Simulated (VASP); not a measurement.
Wanted: the native input for a VASP 6.6.1 run.

```
Task                   : single point
Functional             : PBE
Potentials or basis    : VASP PAW PBE potentials, release 64 (In_d, W_sv, Se)
Cutoff                 : 500 eV
k mesh                 : 3 × 3 × 2
Occupations            : gaussian, width 0.15 eV
Spin                   : no spin polarisation
Dipole correction      : no
Further INCAR settings : ALGO = Normal; EDIFF = 1e-06; NBANDS = 38
```

The structure of In2WSe3 lies in POSCAR:

```
In2WSe3
1.0
    5.3985164129      0.0000000000      0.0000000000
   -2.6992582064      4.6752523563      0.0000000000
    0.0000000000      0.0000000000      5.2286579492
In W Se
2 1 3
Direct
    0.3333333333      0.6666666667      0.5000000000
    0.6666666667      0.3333333333      0.5000000000
    0.0000000000      0.0000000000      0.5000000000
    0.3333333333      0.6666666667      0.0000000000
    0.6666666667      0.3333333333      0.0000000000
    0.0000000000      0.0000000000      0.0000000000
```

The cell was generated, and may not be a known phase.

One way to write it, as run:

INCAR

```
SYSTEM = In2WSe3
ALGO = Normal
EDIFF = 1E-6
ENCUT = 500
GGA = PE
GGA_COMPAT = .FALSE.
ISIF = 2
ISMEAR = 0
LASPH = .TRUE.
LCHARG = .FALSE.
LREAL = .FALSE.
LWAVE = .FALSE.
NBANDS = 38
NELM = 120
PREC = Accurate
SIGMA = 0.15
```

KPOINTS

```
k-points
0
G
  3 3 2
  0 0 0
```

Potentials or basis: VASP PAW PBE potentials, release 64 (In_d, W_sv, Se).

Command:

```bash
$ cat potpaw_PBE.64/In_d/POTCAR potpaw_PBE.64/W_sv/POTCAR potpaw_PBE.64/Se/POTCAR > POTCAR
$ mpirun -np 1 vasp_std > vasp.out
```

Results of the run:

```yaml
Pressure: 0.5 GPa
Band_gap_on_the_k_mesh: zero (bands 29 and 30 overlap by 1.05 eV)
```

Caveat: the k points lie up to 0.60 Å⁻¹ apart, too coarse for converged energies and pressures of a metal; spin-orbit coupling is left out, which moves the levels of the heavy elements.

It took 29 s on 1 thread of Intel(R) Xeon(R) Processor (Emerald Rapids) (shared host), peak memory 0.25 GiB.
